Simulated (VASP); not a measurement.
# Sr3RhN3 (P6_3/m) in VASP: electric field gradients with PBE

Aim: the electric field gradients of Sr3RhN3 with PBE.

All numbers are computed with VASP 6.6.1; they aren't measurements. Logs are shortened: lines on timing, memory, paths and dates and some standing lists are left out, and cuts for length are marked.

## 1. The cell of the first run

Symmetry: P6_3/m, No. 176, hexagonal system. Conventional cell: a = 7.690 Å, b = 7.690 Å, c = 5.306 Å, α = 90.00°, β = 90.00°, γ = 120.00°. Sr (site symmetry m) has 5 N at 2.66 to 2.88 Å and 3 Rh at 3.18 to 3.40 Å within 3.5 Å. Rh (site symmetry -6) has 3 N at 1.89 Å within 2.5 Å. Within 2.5 Å of N (site symmetry m) lie 1 Rh at 1.89 Å.

## 2. Electric field gradients, PBE

The input, INCAR:

```
  PREC = Accurate
  ENCUT = 520
  EDIFF = 1E-8
  ISMEAR = -1
  SIGMA = 0.02
  LREAL = False
  LASPH = True
  NELM = 100
  ALGO = Normal
  ISIF = 2
  LWAVE = False
  LCHARG = False
  GGA = PE
  LEFG = True
  NBANDS = 73
```

The input, KPOINTS:

```
Automatic mesh
0
Gamma
  4 4 5
```

The input, POSCAR:

```
Sr3RhN3
1.0
    7.6895252977      0.0000000000      0.0000000000
   -3.8447626489      6.6593242509      0.0000000000
    0.0000000000      0.0000000000      5.3062733500
Sr Rh N
6 2 6
Direct
    0.9059411300      0.6366907900      0.2500000000
    0.7307496600      0.0940588700      0.2500000000
    0.3633092100      0.2692503400      0.2500000000
    0.0940588700      0.3633092100      0.7500000000
    0.2692503400      0.9059411300      0.7500000000
    0.6366907900      0.7307496600      0.7500000000
    0.6666666667      0.3333333333      0.7500000000
    0.3333333333      0.6666666667      0.2500000000
    0.8935441400      0.5942948700      0.7500000000
    0.7007507300      0.1064558600      0.7500000000
    0.4057051300      0.2992492700      0.7500000000
    0.1064558600      0.4057051300      0.2500000000
    0.2992492700      0.8935441400      0.2500000000
    0.5942948700      0.7007507300      0.2500000000
```

Potentials or basis: VASP PAW PBE potentials, release 64 (Sr_sv, Rh_pv, N).

On the command line:

```sh
$ cat potpaw_PBE.64/Sr_sv/POTCAR potpaw_PBE.64/Rh_pv/POTCAR potpaw_PBE.64/N/POTCAR > POTCAR
$ mpirun -np 1 vasp_std > vasp.out
```

OUTCAR:

```text
PREC = Accurate
   ENCUT = 520
   EDIFF = 1E-8
   ISMEAR = -1
   LREAL = False
   LASPH = True
   NELM = 100
   ISIF = 2
   GGA = PE

 ion  position               nearest neighbor table
   1  0.906  0.637  0.250-  13 2.66   9 2.67   9 2.67  14 2.68  12 2.88   8 3.18   7 3.40   7 3.40
                             5 3.65   5 3.65   6 3.65   6 3.65   3 3.69   2 3.69   4 4.07   4 4.07
   2  0.731  0.094  0.250-  14 2.66  10 2.67  10 2.67  12 2.68  13 2.88   8 3.18   7 3.40   7 3.40
                             4 3.65   4 3.65   6 3.65   6 3.65   3 3.69   1 3.69   5 4.07   5 4.07
   3  0.363  0.269  0.250-  12 2.66  11 2.67  11 2.67  13 2.68  14 2.88   8 3.18   7 3.40   7 3.40
                             4 3.65   4 3.65   5 3.65   5 3.65   1 3.69   2 3.69   6 4.07   6 4.07
   4  0.094  0.363  0.750-  10 2.66  12 2.67  12 2.67  11 2.68   9 2.88   7 3.18   8 3.40   8 3.40
                             2 3.65   2 3.65   3 3.65   3 3.65   6 3.69   5 3.69   1 4.07   1 4.07
   5  0.269  0.906  0.750-  11 2.66  13 2.67  13 2.67   9 2.68  10 2.88   7 3.18   8 3.40   8 3.40
                             1 3.65   1 3.65   3 3.65   3 3.65   6 3.69   4 3.69   2 4.07   2 4.07
   6  0.637  0.731  0.750-   9 2.66  14 2.67  14 2.67  10 2.68  11 2.88   7 3.18   8 3.40   8 3.40
                             1 3.65   1 3.65   2 3.65   2 3.65   4 3.69   5 3.69   3 4.07   3 4.07
   7  0.667  0.333  0.750-  10 1.89   9 1.89  11 1.89   4 3.18   5 3.18   6 3.18   2 3.40   2 3.40
                             1 3.40   1 3.40   3 3.40   3 3.40
   8  0.333  0.667  0.250-  13 1.89  12 1.89  14 1.89   1 3.18   2 3.18   3 3.18   5 3.40   5 3.40
                             4 3.40   4 3.40   6 3.40   6 3.40
   9  0.894  0.594  0.750-   7 1.89   6 2.66   1 2.67   1 2.67   5 2.68   4 2.88
  10  0.701  0.106  0.750-   7 1.89   4 2.66   2 2.67   2 2.67   6 2.68   5 2.88
  11  0.406  0.299  0.750-   7 1.89   5 2.66   3 2.67   3 2.67   4 2.68   6 2.88
  12  0.106  0.406  0.250-   8 1.89   3 2.66   4 2.67   4 2.67   2 2.68   1 2.88
  13  0.299  0.894  0.250-   8 1.89   1 2.66   5 2.67   5 2.67   3 2.68   2 2.88
  14  0.594  0.701  0.250-   8 1.89   2 2.66   6 2.67   6 2.67   1 2.68   3 2.88

  LATTYP: Found a hexagonal cell.
 ALAT       =     7.6895252977
 C/A-ratio  =     0.6900651399

  Lattice vectors:

 A1 = (   7.6895252977,   0.0000000000,   0.0000000000)
 A2 = (  -3.8447626489,   6.6593242509,   0.0000000000)
 A3 = (   0.0000000000,   0.0000000000,   5.3062733500)

Analysis of symmetry for initial positions (statically):
=====================================================================
 Subroutine PRICEL returns:
 Original cell was already a primitive cell.

 Routine SETGRP: Setting up the symmetry group for a
 hexagonal supercell.

 Subroutine GETGRP returns: Found 12 space group operations
 (whereof  6 operations were pure point group operations)
 out of a pool of 24 trial point group operations.

The static configuration has the point symmetry S_6 .
 The point group associated with its full space group is C_6h.

Analysis of symmetry for dynamics (positions and initial velocities):
=====================================================================
 Subroutine PRICEL returns:
 Original cell was already a primitive cell.

 Routine SETGRP: Setting up the symmetry group for a
 hexagonal supercell.

 Subroutine GETGRP returns: Found 12 space group operations
 (whereof  6 operations were pure point group operations)
 out of a pool of 24 trial point group operations.

The dynamic configuration has the point symmetry S_6 .
 The point group associated with its full space group is C_6h.

 Subroutine INISYM returns: Found 12 space group operations
 (whereof  6 operations are pure point group operations),
 and found     1 'primitive' translations

----------------------------------------------------------------------------------------

                                     Primitive cell

  volume of cell :     271.7186

  direct lattice vectors                    reciprocal lattice vectors
     7.689525298  0.000000000  0.000000000     0.130047039  0.075082693  0.000000000
    -3.844762649  6.659324251  0.000000000     0.000000000  0.150165387  0.000000000
     0.000000000  0.000000000  5.306273350     0.000000000  0.000000000  0.188456179

  length of vectors
     7.689525298  7.689525298  5.306273350     0.150165387  0.150165387  0.188456179

[... 135 lines left out ...]
  free energy    TOTEN  =       -81.04001532 eV

  energy without entropy =      -81.02754106  energy(sigma->0) =      -81.03377819

 E-fermi :   4.1126     XC(G=0):  -9.8365

 val. band max:        4.1029883665   @ k =   0.2500  -0.0000   0.2000
 cond. band min:       4.1149621975   @ k =   0.0000   0.0000   0.0000
 fundamental gap:      0.0119738310
 Fermi energy:         4.1125839661

 k-point     1 :       0.0000    0.0000    0.0000
  band No.  band energies     occupation
      1     -43.6902      2.00000
      2     -43.6902      2.00000
      3     -43.6901      2.00000
      4     -43.6901      2.00000
      5     -42.6210      2.00000
      6     -42.6209      2.00000
[... 889 lines left out ...]
     71       8.3940      0.00000
     72       8.4809      0.00000
 [bands above 72 left out]

------------------------ aborting loop because EDIFF is reached ----------------------------------------

  FORCE on cell =-STRESS in cart. coord.  units (eV):
  Direction    XX          YY          ZZ          XY          YZ          ZX
  --------------------------------------------------------------------------------------
  -------------------------------------------------------------------------------------
  Total        2.0237448      2.0237448      1.6880209     -0.0000001     -0.0000000      0.0000000
  in kB       11.9329280     11.9329280      9.9533458     -0.0000006     -0.0000000      0.0000000
  external PRESSURE =      11.2730673 kB  Pullay stress =       0.0000000 kB

 VOLUME and BASIS-vectors are now :
 -----------------------------------------------------------------------------
  energy-cutoff  :      520.00
  volume of cell :      271.72
      direct lattice vectors                 reciprocal lattice vectors
     7.689525298  0.000000000  0.000000000     0.130047039  0.075082693  0.000000000
    -3.844762649  6.659324251  0.000000000     0.000000000  0.150165387  0.000000000
     0.000000000  0.000000000  5.306273350     0.000000000  0.000000000  0.188456179

 POSITION                                       TOTAL-FORCE (eV/Angst)
 -----------------------------------------------------------------------------------
      4.51833      4.23993      1.32657         0.010408      0.020206     -0.000000
      5.25748      0.62637      1.32657         0.012295     -0.019117     -0.000000
      1.75847      1.79303      1.32657        -0.022703     -0.001089      0.000000
     -0.67357      2.41939      3.97971        -0.010408     -0.020206     -0.000000
     -1.41272      6.03296      3.97971        -0.012295      0.019117     -0.000000
      2.08629      4.86630      3.97971         0.022703      0.001089     -0.000000
      3.84476      2.21977      3.97971        -0.000000     -0.000000      0.000000
     -0.00000      4.43955      1.32657         0.000000     -0.000000      0.000000
      4.58601      3.95760      3.97971         0.050087      0.151143     -0.000000
      4.97914      0.70892      3.97971         0.105851     -0.118948     -0.000000
      1.96914      1.99280      3.97971        -0.155937     -0.032195     -0.000000
     -0.74124      2.70172      1.32657        -0.050087     -0.151143     -0.000000
     -1.13438      5.95040      1.32657        -0.105851      0.118948      0.000000
      1.87563      4.66653      1.32657         0.155937      0.032195      0.000000
 -----------------------------------------------------------------------------------
    total drift:                               -0.000001      0.000001     -0.000000

  FREE ENERGIE OF THE ION-ELECTRON SYSTEM (eV)
  ---------------------------------------------------
  free  energy   TOTEN  =       -81.0400153207 eV

  energy  without entropy=      -81.0275410623  energy(sigma->0) =      -81.03377819

 Electric field gradients (V/A^2)
---------------------------------------------------------------------
 ion       V_xx      V_yy      V_zz      V_xy      V_xz      V_yz
---------------------------------------------------------------------
   1     -30.020    98.274   -68.254    -3.470    -0.000    -0.000
   2      69.206    -0.952   -68.254   -53.818     0.000    -0.000
   3      63.195     5.059   -68.254    57.288    -0.000     0.000
   4     -30.020    98.274   -68.254    -3.470     0.000     0.000
   5      69.206    -0.952   -68.254   -53.818    -0.000     0.000
   6      63.195     5.059   -68.254    57.288     0.000    -0.000
   7      26.296    26.298   -52.594     0.001     0.000    -0.000
   8      26.296    26.298   -52.594     0.001    -0.000     0.000
   9      10.709    23.890   -34.599     2.345     0.000    -0.000
  10      18.564    16.035   -34.600    -6.881    -0.000     0.000
  11      22.626    11.973   -34.600     4.535    -0.000     0.000
  12      10.709    23.890   -34.599     2.345    -0.000     0.000
  13      18.564    16.035   -34.600    -6.881     0.000    -0.000
  14      22.626    11.973   -34.600     4.535     0.000    -0.000
---------------------------------------------------------------------

 Electric field gradients after diagonalization (V/A^2)
 (convention: |V_zz| > |V_xx| > |V_yy|)
----------------------------------------------------------------------
 ion       V_xx      V_yy      V_zz     asymmetry (V_yy - V_xx)/ V_zz
----------------------------------------------------------------------
   1     -68.254   -30.113    98.367       0.388
   2     -68.254   -30.114    98.368       0.388
   3     -68.254   -30.113    98.368       0.388
   4     -68.254   -30.113    98.367       0.388
   5     -68.254   -30.114    98.368       0.388
   6     -68.254   -30.113    98.368       0.388
   7      26.299    26.295   -52.594       0.000
   8      26.299    26.295   -52.594       0.000
   9      24.295    10.305   -34.599       0.404
  10      24.296    10.304   -34.600       0.404
  11      24.296    10.304   -34.600       0.404
  12      24.295    10.305   -34.599       0.404
  13      24.296    10.304   -34.600       0.404
  14      24.296    10.304   -34.600       0.404
----------------------------------------------------------------------

           NMR quadrupolar parameters

 Cq : quadrupolar parameter    Cq=e*Q*V_zz/h
 eta: asymmetry parameters     (V_yy - V_xx)/ V_zz
 Q  : nuclear electric quadrupole moment in mb (millibarn)
----------------------------------------------------------------------
 ion       Cq(MHz)       eta       Q (mb)
----------------------------------------------------------------------
   1       0.238       0.388       1.000
   2       0.238       0.388       1.000
   3       0.238       0.388       1.000
   4       0.238       0.388       1.000
   5       0.238       0.388       1.000
   6       0.238       0.388       1.000
   7      -0.127       0.000       1.000
   8      -0.127       0.000       1.000
   9      -0.084       0.404       1.000
  10      -0.084       0.404       1.000
  11      -0.084       0.404       1.000
  12      -0.084       0.404       1.000
  13      -0.084       0.404       1.000
  14      -0.084       0.404       1.000
----------------------------------------------------------------------
```

Run time: 7.4 min. Hardware: 1 thread of Intel Xeon Platinum 8259CL at 2.50GHz (Skylake/Cascade Lake), shared host; peak memory 0.48 GiB.

What came out:

| Item | Value |
| --- | --- |
| Free energy | -81.0400 eV |
| Pressure | 1.1 GPa |
| Largest force | 0.159 eV/Å |
| Band gap on the k mesh | zero (bands 60 and 61 overlap by 0.19 eV) |
| Largest electric field gradient by atom | Sr +98.4; Rh -52.6; N -34.6 V/Å² |

Forces in eV/Å, atoms in the order of the input:
```
Sr   0.010  0.020  0.000
Sr   0.012 -0.019  0.000
Sr  -0.023 -0.001  0.000
Sr  -0.010 -0.020  0.000
Sr  -0.012  0.019  0.000
Sr   0.023  0.001  0.000
Rh   0.000  0.000  0.000
Rh   0.000  0.000  0.000
N    0.050  0.151  0.000
N    0.106 -0.119  0.000
N   -0.156 -0.032  0.000
N   -0.050 -0.151  0.000
N   -0.106  0.119  0.000
N    0.156  0.032  0.000
```

Electric field gradients, principal values (V/Å²):
| atom | least | middle | greatest (by size) |
| --- | --- | --- | --- |
| 1 Sr | -30.113 | -68.254 | 98.367 |
| 2 Sr | -30.114 | -68.254 | 98.368 |
| 3 Sr | -30.113 | -68.254 | 98.368 |
| 4 Sr | -30.113 | -68.254 | 98.367 |
| 5 Sr | -30.114 | -68.254 | 98.368 |
| 6 Sr | -30.113 | -68.254 | 98.368 |
| 7 Rh | 26.295 | 26.299 | -52.594 |
| 8 Rh | 26.295 | 26.299 | -52.594 |
| 9 N | 10.305 | 24.295 | -34.599 |
| 10 N | 10.304 | 24.296 | -34.600 |
| 11 N | 10.304 | 24.296 | -34.600 |
| 12 N | 10.305 | 24.295 | -34.599 |
| 13 N | 10.304 | 24.296 | -34.600 |
| 14 N | 10.304 | 24.296 | -34.600 |

Caveat: without QUAD_EFG the Cq values of the log hold for a quadrupole moment of 1 mb, not for the nuclei.
